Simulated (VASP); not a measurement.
# Si6GeO16 (a cell with a defect) in VASP: a series of runs

The runs below take Si6GeO16 (a cell with a defect) through single point, with PBE, LDA.

Program: VASP 6.6.1. These are calculated values, not measurements. Logs are shortened: lines on timing, memory, paths and dates and some standing lists are left out, and cuts for length are marked.

### 1 The cell of the first run

The cell holds a defect, 23 atoms: a = 8.726 Å, b = 8.726 Å, c = 7.186 Å, α = 65.69°, β = 65.69°, γ = 48.63°.

### 2 Single point, PBE

File INCAR:

```
  PREC = Accurate
  ENCUT = 520
  EDIFF = 1E-6
  ISMEAR = -1
  SIGMA = 0.01
  LREAL = F
  LASPH = T
  NELM = 120
  ALGO = Normal
  ISIF = 2
  LWAVE = F
  LCHARG = F
  GGA = PE
  NELECT = 138.0
  NBANDS = 84
  GGA_COMPAT = F
```

File KPOINTS:

```
Automatic mesh
0
Gamma
  1 1 1
  0.25 0.25 0.25
```

File POSCAR:

```
Si6GeO16
1.0
    0.0000000000      5.0813926900      7.0944098900
    5.0813926900      0.0000000000      7.0944098900
    5.0813926900      5.0813926900      0.0000000000
Si Ge O
6 1 16
Direct
    0.2633392013      0.2309229874      0.4685960929
    0.7416135497      0.7711497804      0.9234368987
    0.5714706031      0.1779004945      0.6163251921
    0.4275201663      0.8332693458      0.3753211945
    0.9212903631      0.3200352387      0.8840229793
   -0.0147302041      0.0000128780      0.3278553855
    0.5128989179      0.4912215374     -0.2157499826
    0.1393912206      0.2442645211      0.7167587477
    0.5538311479      0.8262430037      0.1373322360
    0.4556022178      0.3274703156      0.7815243042
    0.9689787520      0.8319080855      0.3351488174
    0.4261606073      0.2790433829      0.4516339318
    0.9280433311      0.7638399698      0.9072487122
    0.1924884810      0.9189175573      0.3946346250
    0.7811998759      0.2972243046      0.8180643642
   -0.0191462141      0.1686430041      0.1053905187
    0.5529593822      0.5955853610      0.5065900732
    0.4231116475     -0.0249495111      0.4712853640
    0.7953371372      0.5597623051      0.8943027750
    0.3643848593      0.6569053578      0.9447790357
    0.7837238887      0.1602030613      0.4893385326
    0.1273914989      0.3583486343      0.3033423412
    0.5991028187      0.9613998902      0.7451095132
```

Potentials or basis: VASP PAW PBE potentials, release 64 (Si, Ge_d, O).

Started as:

```
> cat potpaw_PBE.64/Si/POTCAR potpaw_PBE.64/Ge_d/POTCAR potpaw_PBE.64/O/POTCAR > POTCAR
> mpirun -np 1 vasp_std > vasp.out
```

OUTCAR:

```text
PREC = Accurate
   ENCUT = 520
   EDIFF = 1E-6
   ISMEAR = -1
   LREAL = F
   LASPH = T
   NELM = 120
   ISIF = 2
   GGA = PE
   NELECT = 138.0

 ion  position               nearest neighbor table
   1  0.263  0.231  0.469-  22 1.54   8 1.67  18 1.67  12 1.68   3 2.98   4 3.02
   2  0.742  0.771  0.923-  13 1.54  19 1.66   9 1.66  23 1.67   3 2.99
   3  0.571  0.178  0.616-  23 1.62  21 1.62  10 1.64  12 1.64   6 2.97   1 2.98   2 2.99
   4  0.428  0.833  0.375-   9 1.61  14 1.62  18 1.62  17 1.62   1 3.02
   5  0.921  0.320  0.884-  16 1.61  19 1.62   8 1.62  15 1.62
   6  0.985  0.000  0.328-  11 1.54  14 1.66  16 1.66  21 1.67   3 2.97
   7  0.513  0.491  0.784-  20 1.66  10 1.81  17 1.81  15 1.82
   8  0.139  0.244  0.717-   5 1.62   1 1.67
   9  0.554  0.826  0.137-   4 1.61   2 1.66
  10  0.456  0.327  0.782-   3 1.64   7 1.81
  11  0.969  0.832  0.335-   6 1.54
  12  0.426  0.279  0.452-   3 1.64   1 1.68
  13  0.928  0.764  0.907-   2 1.54
  14  0.192  0.919  0.395-   4 1.62   6 1.66
  15  0.781  0.297  0.818-   5 1.62   7 1.82
  16  0.981  0.169  0.105-   5 1.61   6 1.66
  17  0.553  0.596  0.507-   4 1.62   7 1.81
  18  0.423  0.975  0.471-   4 1.62   1 1.67
  19  0.795  0.560  0.894-   5 1.62   2 1.66
  20  0.364  0.657  0.945-   7 1.66
  21  0.784  0.160  0.489-   3 1.62   6 1.67
  22  0.127  0.358  0.303-   1 1.54
  23  0.599  0.961  0.745-   3 1.62   2 1.67

  LATTYP: Found a body centered tetragonal cell.
 ALAT       =     7.1861744579
 C/A-ratio  =     1.9744608015

  Lattice vectors:

 A1 = (  -5.0813926900,   0.0000000000,   7.0944098900)
 A2 = (   5.0813926900,   0.0000000000,   7.0944098900)
 A3 = (   0.0000000000,   5.0813926900,  -7.0944098900)

Analysis of symmetry for initial positions (statically):
=====================================================================
 Subroutine PRICEL returns:
 Original cell was already a primitive cell.

 Routine SETGRP: Setting up the symmetry group for a
 body centered tetragonal supercell.

 Subroutine GETGRP returns: Found  1 space group operations
 (whereof  1 operations were pure point group operations)
 out of a pool of 16 trial point group operations.

The static configuration has the point symmetry C_1 .

Analysis of symmetry for dynamics (positions and initial velocities):
=====================================================================
 Subroutine PRICEL returns:
 Original cell was already a primitive cell.

 Routine SETGRP: Setting up the symmetry group for a
 body centered tetragonal supercell.

 Subroutine GETGRP returns: Found  1 space group operations
 (whereof  1 operations were pure point group operations)
 out of a pool of 16 trial point group operations.

The dynamic configuration has the point symmetry C_1 .

 Subroutine INISYM returns: Found  1 space group operations
 (whereof  1 operations are pure point group operations),
 and found     1 'primitive' translations

----------------------------------------------------------------------------------------

                                     Primitive cell

  volume of cell :     366.3632

  direct lattice vectors                    reciprocal lattice vectors
     0.000000000  5.081392690  7.094409890    -0.098398221  0.098398221  0.070478025
     5.081392690  0.000000000  7.094409890     0.098398221 -0.098398221  0.070478025
     5.081392690  5.081392690  0.000000000     0.098398221  0.098398221 -0.070478025

  length of vectors
     8.726465685  8.726465685  7.186174458     0.155985806  0.155985806  0.155985806

  position of ions in fractional coordinates (direct lattice)
     0.263339201  0.230922987  0.468596093
     0.741613550  0.771149780  0.923436899
     0.571470603  0.177900495  0.616325192
     0.427520166  0.833269346  0.375321195
     0.921290363  0.320035239  0.884022979
     0.985269796  0.000012878  0.327855386
[... 15 lines left out ...]
     0.127391499  0.358348634  0.303342341
     0.599102819  0.961399890  0.745109513

  ion indices of the primitive-cell ions
   primitive index   ion index
                 1           1
                 2           2
                 3           3
                 4           4
                 5           5
                 6           6
[... 15 lines left out ...]
                22          22
                23          23

----------------------------------------------------------------------------------------

 KPOINTS: Automatic mesh

Automatic generation of k-mesh.
 Grid dimensions read from file:
 generate k-points for:    1    1    1

 Generating k-lattice:

  Cartesian coordinates                     Fractional coordinates (reciprocal lattice)
    -0.098398221  0.098398221  0.070478025     1.000000000  0.000000000  0.000000000
     0.098398221 -0.098398221  0.070478025     0.000000000  1.000000000  0.000000000
     0.098398221  0.098398221 -0.070478025    -0.000000000 -0.000000000  1.000000000

  Length of vectors
     0.155985806  0.155985806  0.155985806
[... 43 lines left out ...]
   PSTRESS=    0.0 pullay stress
   NELECT =     138.0000    total number of electrons
   NUPDOWN=      -1.0000    fix difference up-down
   EMIN   =  10.00;   EMAX   =-10.00  energy-range for DOS
   EFERMI =   0.00;   METHOD = LEGACY
   ISMEAR =    -1;   SIGMA  =   0.01  broadening in eV -4-tet -1-fermi 0-gaus
   EFERMI_NEDOS =   21; number of points for ismear=-14 and -15
   IALGO  =     38    algorithm
   IMIX   =      4    mixing-type and parameters
     AMIX     =   0.40;   BMIX     =  1.00
     AMIX_MAG =   1.60;   BMIX_MAG =  1.00
  volume/ion in A,a.u.               =      15.93       107.49
  Fermi-wavevector in a.u.,A,eV,Ry     =   1.182308  2.234238 19.018931  1.397852
  Thomas-Fermi vector in A             =   2.318565
   LORBIT       =      0    0 simple, 1 ext, 2 COOP (PROOUT), +10 PAW based schemes
   GGA     = PE    functional components
   LHFCALC =     F    Hartree Fock is set to
   AEXX    =    0.0000 exact exchange contribution
   IVDW    =     0    specifies the selected vdW correction
   LEPSILON=     F    determine dielectric tensor
   LRPA    =     F    only Hartree local field effects (RPA)
 non-spin polarized calculation
  energy-cutoff  :      520.00
  volume of cell :      366.36
 maximum number of plane-waves:      9873
 NGX is ok and might be reduce to    70
   NGX = 33   NGY = 33   NGZ = 27

 number of electron     138.0000001 magnetization

 Free energy of the ion-electron system (eV)
  ---------------------------------------------------
  ext. energy  EPLUGINS =         0.00000000
  ---------------------------------------------------
  free energy    TOTEN  =      -163.47305562 eV

  energy without entropy =     -163.47305562  energy(sigma->0) =     -163.47305562

 E-fermi :   0.8470     XC(G=0):  -8.3003

 val. band max:        0.5508494691   @ k =   0.2500  -0.0000   0.0000
 cond. band min:       4.3930542572   @ k =   0.2500  -0.0000   0.0000
 fundamental gap:      3.8422047881
 Fermi energy:         0.8470291591

 k-point     1 :       0.2500    0.2500    0.2500
  band No.  band energies     occupation
      1     -23.9466      2.00000
      2     -23.9360      2.00000
      3     -23.8899      2.00000
      4     -23.7010      2.00000
      5     -23.6654      2.00000
      6     -20.2801      2.00000
[... 73 lines left out ...]
     80       8.6022      0.00000
     81       8.6617      0.00000

 k-point     2 :       0.2500   -0.0000    0.0000
  band No.  band energies     occupation
      1     -23.9466      2.00000
      2     -23.9360      2.00000
      3     -23.8899      2.00000
      4     -23.7010      2.00000
      5     -23.6654      2.00000
      6     -20.2771      2.00000
[... 73 lines left out ...]
     80       8.5997      0.00000
     81       8.6631      0.00000

 k-point     3 :      -0.0000   -0.0000   -0.2500
  band No.  band energies     occupation
      1     -23.9466      2.00000
      2     -23.9360      2.00000
      3     -23.8899      2.00000
      4     -23.7010      2.00000
      5     -23.6654      2.00000
      6     -20.2794      2.00000
[... 73 lines left out ...]
     80       8.4327      0.00000
     81       8.6320      0.00000

 k-point     4 :      -0.0000    0.2500    0.0000
  band No.  band energies     occupation
      1     -23.9466      2.00000
      2     -23.9360      2.00000
      3     -23.8899      2.00000
      4     -23.7010      2.00000
      5     -23.6654      2.00000
      6     -20.2829      2.00000
[... 73 lines left out ...]
     80       8.4572      0.00000
     81       8.6321      0.00000
 [bands above 81 left out]

------------------------ aborting loop because EDIFF is reached ----------------------------------------

  FORCE on cell =-STRESS in cart. coord.  units (eV):
  Direction    XX          YY          ZZ          XY          YZ          ZX
  --------------------------------------------------------------------------------------
  -------------------------------------------------------------------------------------
  Total       28.6715847     30.4435395     28.2301617      0.3239675     -0.5781571     -0.0069014
  in kB      125.3864163    133.1355195    123.4559876      1.4167728     -2.5283934     -0.0301812
  external PRESSURE =     127.3259745 kB  Pullay stress =       0.0000000 kB

 VOLUME and BASIS-vectors are now :
 -----------------------------------------------------------------------------
  energy-cutoff  :      520.00
  volume of cell :      366.36
      direct lattice vectors                 reciprocal lattice vectors
     0.000000000  5.081392690  7.094409890    -0.098398221  0.098398221  0.070478025
     5.081392690  0.000000000  7.094409890     0.098398221 -0.098398221  0.070478025
     5.081392690  5.081392690  0.000000000     0.098398221  0.098398221 -0.070478025

 POSITION                                       TOTAL-FORCE (eV/Angst)
 -----------------------------------------------------------------------------------
      3.55453      3.71925      3.50650         0.042610      0.146158      0.015453
      8.61086      8.46078     10.73216         0.006630     -0.077782     -0.143063
      4.03577      6.03566      5.31635        -0.010529     -0.010343     -0.005208
      6.14132      4.07955      8.94456        -0.004307     -0.016888      0.011548
      6.11829      9.17351      8.80647        -0.007509      0.033874      0.025260
      1.66603      6.67250      6.99000         0.073121      0.019807      0.153470
[... 15 lines left out ...]
      3.36231      2.18873      3.44604        -0.027273     -0.150194     -0.004412
      8.67144      6.83047     11.07085        -0.007909      0.006650     -0.006789
 -----------------------------------------------------------------------------------
    total drift:                               -0.000465     -0.001536     -0.000484

  FREE ENERGIE OF THE ION-ELECTRON SYSTEM (eV)
  ---------------------------------------------------
  free  energy   TOTEN  =      -163.4730556202 eV

  energy  without entropy=     -163.4730556202  energy(sigma->0) =     -163.47305562
```

It took 6.4 min on 1 thread of Intel Xeon (Emerald Rapids), shared host; peak memory 0.63 GiB.

What came out:

```
Free energy   : -163.4731 eV
Largest force : 0.171 eV/Å
```

Forces on the atoms (eV/Å):
```
Si   0.043  0.146  0.015
Si   0.007 -0.078 -0.143
Si  -0.011 -0.010 -0.005
Si  -0.004 -0.017  0.012
Si  -0.008  0.034  0.025
Si   0.073  0.020  0.153
Ge  -0.011 -0.021 -0.023
O   -0.039 -0.028  0.011
O   -0.015  0.002  0.010
O    0.045  0.007  0.043
O   -0.072  0.002 -0.122
O    0.010 -0.008 -0.022
O   -0.024  0.071  0.120
O   -0.009 -0.017 -0.014
O    0.020 -0.029 -0.036
O    0.019  0.020 -0.031
O   -0.006  0.057 -0.029
O    0.027 -0.020  0.015
O    0.012  0.013  0.018
O   -0.001 -0.004 -0.001
O   -0.021  0.004  0.015
O   -0.027 -0.150 -0.004
O   -0.008  0.007 -0.007
```

Levels at points of the mesh, in eV from the Fermi level:
| k point | band 67 | band 68 | band 69 | band 70 | band 71 | band 72 |
| --- | --- | --- | --- | --- | --- | --- |
| (0.25, 0.25, 0.25) | -0.49 | -0.41 | -0.34 | 3.57 | 5.20 | 6.11 |

Caveat: the cell carries a net charge on a neutralising background, which shifts energy and pressure; the cell is charged against a uniform background, so pressure and absolute levels hang on convention.

### 3 Single point, PBE

File INCAR:

```
SYSTEM = Si6GeO16
PREC = Accurate ; ENCUT = 520
EDIFF = 1E-6 ; ISMEAR = -1
SIGMA = 0.01 ; LREAL = .FALSE.
LASPH = .TRUE. ; NELM = 120
ALGO = Normal ; ISIF = 2
LWAVE = .FALSE. ; LCHARG = .FALSE.
GGA = PE ; NELECT = 138.0
NBANDS = 84 ; GGA_COMPAT = .FALSE.
```

KPOINTS is that of step 2.

File POSCAR:

```
Si6GeO16
1.0
    0.0000000000      5.0813926900      7.0944098900
    5.0813926900      0.0000000000      7.0944098900
    5.0813926900      5.0813926900      0.0000000000
Si Ge O
6 1 16
Direct
    0.2785263832      0.2361543382      0.4671367118
    0.7428074429      0.7543294810      0.9374553356
    0.5805078337      0.1839051456      0.6359399745
    0.4283315276      0.8213048957      0.3704646387
    0.9028408623      0.3211526952      0.8683550576
   -0.0167161864      0.0209526205      0.2964546531
    0.1247821497      0.6498946853      0.1004883755
    0.1085585519      0.2905928989      0.6819389052
    0.5411297366      0.8564393570      0.1208214656
    0.4259059345      0.3083999600      0.8122115234
    0.9652313763      0.8505348678      0.2786888215
    0.4559646708      0.2505150897      0.4589439543
    0.9479062486      0.6915960046      0.9839405105
    0.1913591175      0.9122660073      0.3739004826
    0.7936730736      0.2516944925      0.8374230659
   -0.0015535819      0.1823526928      0.0840522247
    0.5576464371      0.5935523415      0.4868239126
    0.3883586582      0.0012124327      0.4527257179
    0.7776602375      0.5634807661      0.8942436122
    0.3115719359      0.6812388982      0.9618159707
    0.7912623759      0.1619978818      0.4675907359
    0.1651762041      0.4100084924      0.2720436951
    0.6898151359      0.9273726469      0.7244117185
```

Potentials or basis: VASP PAW PBE potentials, release 64 (Si, Ge_d, O).

Started as:

```
> cat potpaw_PBE.64/Si/POTCAR potpaw_PBE.64/Ge_d/POTCAR potpaw_PBE.64/O/POTCAR > POTCAR
> mpirun -np 1 vasp_std > vasp.out
```

It took 4.4 min on 1 thread of Intel Xeon (Emerald Rapids), shared host; peak memory 0.63 GiB.

It converged, with:

| Item | Value |
| --- | --- |
| Free energy | -162.5302 eV |
| Largest force | 0.532 eV/Å |

Forces in eV/Å, atoms in the order of the input:
```
Si   0.046 -0.048  0.001
Si   0.018 -0.015 -0.014
Si  -0.212 -0.051 -0.013
Si   0.037 -0.106  0.089
Si   0.054  0.167  0.158
Si  -0.086  0.085 -0.053
Ge   0.523 -0.094  0.036
O    0.028  0.050  0.042
O    0.074 -0.161 -0.037
O    0.054 -0.020  0.014
O   -0.175 -0.078 -0.114
O   -0.121 -0.022  0.012
O    0.277 -0.024  0.076
O   -0.161  0.156 -0.235
O   -0.047  0.043 -0.100
O   -0.113  0.112 -0.011
O   -0.159  0.283  0.239
O    0.032 -0.273 -0.047
O   -0.012  0.225 -0.002
O   -0.017 -0.041  0.060
O   -0.124  0.007 -0.117
O    0.236 -0.102  0.058
O   -0.152 -0.095 -0.042
```

Levels at points of the mesh, in eV from the Fermi level:
```csv
k point,band 67,band 68,band 69,band 70,band 71,band 72
"(0.25, 0.25, 0.25)",-0.48,-0.38,-0.30,2.79,4.63,5.65
```

Caveat: the cell carries a net charge on a neutralising background, which shifts energy and pressure; the cell is charged against a uniform background, so pressure and absolute levels hang on convention.

### 4 Single point, LDA

File INCAR:

```
SYSTEM = Si6GeO16
  PREC = Accurate
  ENCUT = 520
  EDIFF = 1E-6
  ISMEAR = -1
  SIGMA = 0.01
  LREAL = .FALSE.
  LASPH = .TRUE.
  NELM = 120
  ALGO = Normal
  ISIF = 2
  LWAVE = .FALSE.
  LCHARG = .TRUE.
  GGA = CA
  LELF = .TRUE.
  LVHAR = .TRUE.
  NELECT = 138.0
  NBANDS = 84
  GGA_COMPAT = .FALSE.
```

KPOINTS is that of step 3.

File POSCAR:

```
Si6GeO16
1.0
    0.0000000000      5.0813926900      7.0944098900
    5.0813926900      0.0000000000      7.0944098900
    5.0813926900      5.0813926900      0.0000000000
Si Ge O
6 1 16
Direct
    0.2694290000      0.2269727300      0.4560112900
    0.7477033500      0.7671995200      0.9108521000
    0.5775604000      0.1739502300      0.6037403900
    0.4336099700      0.8293190800      0.3627363900
    0.9273801600      0.3160849800      0.8714381800
   -0.0086404000     -0.0039373800      0.3152705800
    0.5189887200      0.4872712800     -0.2283347900
    0.1454810200      0.2403142600      0.7041739400
    0.5599209500      0.8222927400      0.1247474300
    0.4616920200      0.3235200500      0.7689395000
    0.9750685500      0.8279578200      0.3225640100
    0.4322504100      0.2750931200      0.4390491300
    0.9341331300      0.7598897100      0.8946639100
    0.1985782800      0.9149673000      0.3820498200
    0.7872896800      0.2932740400      0.8054795600
   -0.0130564100      0.1646927400      0.0928057200
    0.5590491800      0.5916351000      0.4940052700
    0.4292014500     -0.0288997700      0.4587005600
    0.8014269400      0.5558120400      0.8817179700
    0.3704746600      0.6529551000      0.9321942300
    0.7898136900      0.1562528000      0.4767537300
    0.1334813000      0.3543983700      0.2907575400
    0.6051926200      0.9574496300      0.7325247100
```

Potentials or basis: VASP PAW LDA potentials, release 64 (Si, Ge_d, O).

Started as:

```
> cat potpaw_LDA.64/Si/POTCAR potpaw_LDA.64/Ge_d/POTCAR potpaw_LDA.64/O/POTCAR > POTCAR
> mpirun -np 1 vasp_std > vasp.out
```

Wall time 6.4 min (1 thread of Intel Xeon 8481C, shared host); peak memory 0.47 GiB.

Results (log left out):

```yaml
Free_energy: -179.9948 eV
Largest_force: 0.539 eV/Å
```

Forces on the atoms (eV/Å):
```
Si   0.032  0.191  0.004
Si   0.004 -0.130 -0.148
Si   0.008 -0.033 -0.007
Si   0.004  0.004  0.002
Si  -0.016  0.043  0.027
Si   0.115  0.033  0.164
Ge  -0.177 -0.005  0.024
O   -0.053 -0.261 -0.058
O   -0.031  0.133 -0.001
O   -0.261  0.021  0.435
O    0.282  0.022  0.386
O    0.066  0.326 -0.411
O    0.010 -0.291 -0.365
O   -0.142 -0.102  0.102
O    0.363 -0.158  0.196
O   -0.001 -0.092 -0.163
O    0.372 -0.007 -0.099
O    0.057 -0.370 -0.095
O   -0.017  0.135  0.053
O   -0.539 -0.014 -0.017
O   -0.206 -0.066 -0.308
O    0.021  0.452 -0.012
O    0.108  0.170  0.289
```

Levels at points of the mesh, in eV from the Fermi level:
| k point | band 66 | band 67 | band 68 | band 69 | band 70 | band 71 | band 72 | band 73 |
| --- | --- | --- | --- | --- | --- | --- | --- | --- |
| (0.25, 0.25, 0.25) | -0.63 | -0.54 | -0.46 | -0.39 | 3.37 | 4.99 | 5.87 | 6.22 |

Caveat: the cell carries a net charge on a neutralising background, which shifts energy and pressure; the cell is charged against a uniform background, so pressure and absolute levels hang on convention.
